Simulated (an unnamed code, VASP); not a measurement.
Two plane-wave programs on AgI

Contents of INCAR:

```
SYSTEM = AgI
PREC = Accurate
ENCUT = 500
EDIFF = 1E-6
ISMEAR = -1
SIGMA = 0.05
LREAL = .False.
LASPH = .True.
NELM = 120
ALGO = Normal
ISIF = 2
LWAVE = .False.
LCHARG = .True.
LELF = .True.
LVHAR = .True.
NBANDS = 16
GGA_COMPAT = .False.
```

File KPOINTS:

```
regular mesh
0
Gamma
  7 7 7
  0 0 0
```

Contents of POSCAR:

```
AgI
1.0
    0.0000000000      3.2147778690      3.2147778690
    3.2147778690      0.0000000000      3.2147778690
    3.2147778690      3.2147778690      0.0000000000
I Ag
1 1
Direct
    0.7500000000      0.7500000000      0.7500000000
    0.0000000000      0.0000000000      0.0000000000
```

File input.yaml:

```yaml
crystal:
  lattice:
    - [0.0, 3.214777869, 3.214777869]
    - [3.214777869, 0.0, 3.214777869]
    - [3.214777869, 3.214777869, 0.0]
  atoms:
    - { symbol: I, position: [0.75, 0.75, 0.75] }
    - { symbol: Ag, position: [0.0, 0.0, 0.0] }
hamiltonian:
  xc: lda
  pseudopotentials: { kind: paw }
kpoints:
  mp_grid: { grid: [7, 7, 7] }
scf:
  occupations: { method: fermi_dirac, width: 0.05 }
output:
  forces: true
  stress: true
  eigenvalues: true
```

Alike in both runs: task single point; functional LDA; k mesh 7 × 7 × 7; occupations fermi-dirac, width 0.05 eV; no spin polarisation.

|  | VASP | unnamed code |
| --- | --- | --- |
| version | VASP 6.6.1 | unnamed code |
| potentials or method | VASP PAW LDA potentials, release 64 (I, Ag) | unnamed-code PAW |
| plane-wave cutoff (eV) | 500 | 420 |
| valence electrons in the cell | 18 | 36 |

|  | VASP | unnamed code | unnamed code less VASP |
| --- | --- | --- | --- |
| gap on the k mesh at the Fermi level (eV) | 1.09 | 1.05 | -0.034 |
| least direct gap on the mesh (eV) | 1.09 | 1.05 | -0.034 |
| pressure (GPa) | -1.4 | -1.4 | -0.02 |

LDA's correlation is that of Perdew and Zunger in VASP and of Perdew and Wang (1992) in the unnamed code. VASP's potentials hold 18 valence electrons a cell and the unnamed code's 36, so a difference there can come from the potentials and not from the codes.

Neither program's run includes spin-orbit coupling. Noted on the unnamed code's run: odd divisions of the mesh miss points on the zone boundary, where band edges often lie, so the gap on the mesh can be too wide.

Run times:

- unnamed code: 1.7 s of wall time on 1 thread of an Intel Xeon at 2.3 GHz, started by `dft run input.yaml --threads 1 --pin off --max-ram 3584MiB --backend cpu --events-out ev --progress --plain --runs-dir out`.

Each run was timed once on a shared host, so it is rough. A time includes anything else that the run computed. The unnamed code was a development build.
